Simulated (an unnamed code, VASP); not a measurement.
Be: VASP beside the unnamed code

INCAR

```
SYSTEM = Be
  PREC = Accurate
  ENCUT = 600
  EDIFF = 1E-6
  ISMEAR = 0
  SIGMA = 0.1
  LREAL = .FALSE.
  LASPH = .TRUE.
  NELM = 80
  ALGO = Fast
  ISIF = 3
  LWAVE = .FALSE.
  LCHARG = .FALSE.
  GGA = PS
  IBRION = 2
  NSW = 100
  EDIFFG = -0.015
```

KPOINTS

```
regular mesh
0
G
  12 12 2
  0 0 0
```

The input POSCAR:

```
Be
1.0
    2.2131104786      0.0375847056     -0.0185337614
   -1.0740059295      1.9687448709      0.0403656253
   -0.1181097750      0.2288413494     14.2971451644
Be
8
Direct
    0.0614867161     -0.0934789335      0.0101534402
    0.0684996542     -0.0564864080      0.4973347253
    0.0762294850      0.2329813484      0.2491202188
   -0.1004053337     -0.0597337511      0.7440344814
    0.3850666834      0.6849332212      0.3687334238
    0.3541918388      0.6606064629      0.8791816510
    0.6123861744      0.2848143013      0.1330200560
    0.5425447817      0.3463637588      0.6184220035
```

Input for the unnamed code:

```yaml
crystal:
  lattice:
    - [2.2131104786, 0.0375847056, -0.0185337614]
    - [-1.0740059295, 1.9687448709, 0.0403656253]
    - [-0.118109775, 0.2288413494, 14.2971451644]
  atoms:
    - { symbol: Be, position: [0.0614867161, -0.0934789335, 0.0101534402] }
    - { symbol: Be, position: [0.0684996542, -0.056486408, 0.4973347253] }
    - { symbol: Be, position: [0.076229485, 0.2329813484, 0.2491202188] }
    - { symbol: Be, position: [-0.1004053337, -0.0597337511, 0.7440344814] }
    - { symbol: Be, position: [0.3850666834, 0.6849332212, 0.3687334238] }
    - { symbol: Be, position: [0.3541918388, 0.6606064629, 0.879181651] }
    - { symbol: Be, position: [0.6123861744, 0.2848143013, 0.133020056] }
    - { symbol: Be, position: [0.5425447817, 0.3463637588, 0.6184220035] }
basis:
  ecutwfc: 420
kpoints:
  mp_grid: { grid: [12, 12, 2] }
hamiltonian:
  xc: pbesol
scf:
  occupations: { method: gaussian, width: 0.1 }
output:
  forces: true
  stress: true
  eigenvalues: true
relax:
  adjacent_minimum: "off"
  f_tol: 0.015
  max_steps: 120
  cell: { stress_tol: 0.15 }
```

Change from the starting cell: dhcp type (P6_3/mmc, No. 194); cell x2, atoms moved at random (sigma 0.15 Å) and cell strained at random (1.5 %), then relaxed without symmetry.

Alike in both runs: task relaxation of cell and atoms; functional PBEsol; k mesh 12 × 12 × 2; occupations gaussian, width 0.1 eV; no spin polarisation.

```csv
,VASP,unnamed code
version,VASP 6.6.1,unnamed code
potentials or method,"VASP PAW PBE potentials, release 64 (Be)","scalar-relativistic, plane waves, PAW"
plane-wave cutoff (eV),600,420
valence electrons in the cell,16,16
```

The unnamed code gave:

* gap on the k mesh at the Fermi level, each at its own relaxed structure (eV): none
* relaxed volume (Å³/atom): 7.83
* relaxed length of the cell vector where the two differ most in proportion (Å): 2.247

Question: Which values does VASP return?

Answer: gap on the k mesh at the Fermi level, each at its own relaxed structure (eV): none; relaxed volume (Å³/atom): 7.85; relaxed length of the cell vector where the two differ most in proportion (Å): 2.250.

VASP's potentials were made for PBE, not for PBEsol. A gap of «none» marks a metal or a gap that the smearing closes.
